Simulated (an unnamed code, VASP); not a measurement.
**Ru in VASP and in the unnamed code**

The input INCAR:

```
PREC     = Accurate       # precision mode
ENCUT    = 520            # plane-wave cutoff, eV
EDIFF    = 1E-6           # SCF threshold, eV
ISMEAR   = 0              # smearing method
SIGMA    = 0.15           # smearing width, eV
LREAL    = F              # projectors in reciprocal space
LASPH    = T              # aspherical terms in the spheres
NELM     = 60             # most SCF steps
ALGO     = Fast           # electronic algorithm
ISIF     = 2              # what is computed and relaxed
LWAVE    = F              # write WAVECAR
LCHARG   = F              # write CHGCAR
NBANDS   = 21             # bands
```

Contents of KPOINTS:

```
regular mesh
0
Gamma
  21 21 10
```

Contents of POSCAR:

```
Ru
1.0
    2.6740588025      0.0000000000      0.0000000000
   -1.3370294013      2.3158028542      0.0000000000
    0.0000000000      0.0000000000      4.2267610266
Ru
2
Direct
    0.3232504370      0.6465008741      0.2500000000
    0.6767495630      0.3534991259      0.7500000000
```

Input for the unnamed code:

```yaml
crystal:
  lattice:
    - [2.6740588025, 0.0, 0.0]
    - [-1.3370294013, 2.3158028542, 0.0]
    - [0.0, 0.0, 4.2267610266]
  atoms:
    - { symbol: Ru, position: [0.323250437, 0.6465008741, 0.25] }
    - { symbol: Ru, position: [0.676749563, 0.3534991259, 0.75] }
basis:
  ecutwfc: 420
kpoints:
  mp_grid: { grid: [21, 21, 10] }
hamiltonian:
  xc: lda
  pseudopotentials: { kind: paw, paw: { folder: soft_1 } }
scf:
  occupations: { method: gaussian, width: 0.15 }
output:
  forces: true
  stress: true
  eigenvalues: true
```

Change from the starting cell: mode 4 frozen in at +0.000 Å and mode 5 at -0.047 Å (largest displacements).

Alike in both runs: task single point; functional LDA; k mesh 21 × 21 × 10; occupations gaussian, width 0.15 eV; no spin polarisation.

|  | VASP | unnamed code |
| --- | --- | --- |
| version | VASP 6.6.1 | unnamed code |
| potentials or method | VASP PAW LDA potentials, release 64 (Ru_pv) | scalar-relativistic, plane waves, PAW |
| plane-wave cutoff (eV) | 520 | 420 |
| valence electrons in the cell | 28 | 32 |

|  | VASP | unnamed code | unnamed code less VASP |
| --- | --- | --- | --- |
| gap on the k mesh at the Fermi level (eV) | none | none | - |
| pressure (GPa) | 1.5 | 0.5 | -0.92 |
| traceless stress, the component that is largest in VASP (GPa) | -2.10 | -2.01 | +0.089 |
| rms of the force components (eV/Å) | 0.428 | 0.427 | -0.0012 |

The unnamed code warns that its potentials were made for another functional, while VASP's fit it. LDA's correlation is that of Perdew and Zunger in VASP and of Perdew and Wang (1992) in the unnamed code. Atom by atom the forces differ by 0.001 eV/Å (rms over components). A gap of «none» marks a metal or a gap that the smearing closes. VASP's potentials hold 28 valence electrons a cell and the unnamed code's 32, so a difference there can come from the potentials and not from the codes.

Run times:

|  | VASP | unnamed code |
| --- | --- | --- |
| wall time | not given | 30 s |
| run on | 1 core | 1 thread |
| processor | Intel Xeon Platinum 8559C (Emerald Rapids) | Arm Neoverse N1 |
| launch command | `mpirun -np 1 vasp_std > vasp.out` | `dft run input.yaml --threads 1 --pin off --max-ram 2048MiB --backend cpu --events-out ev --progress --plain --runs-dir out` |

Each run was timed once on a host shared with other jobs, which can slow it. A time includes anything else that the run computed. The unnamed code was a development build. These times show the scale of the cost.
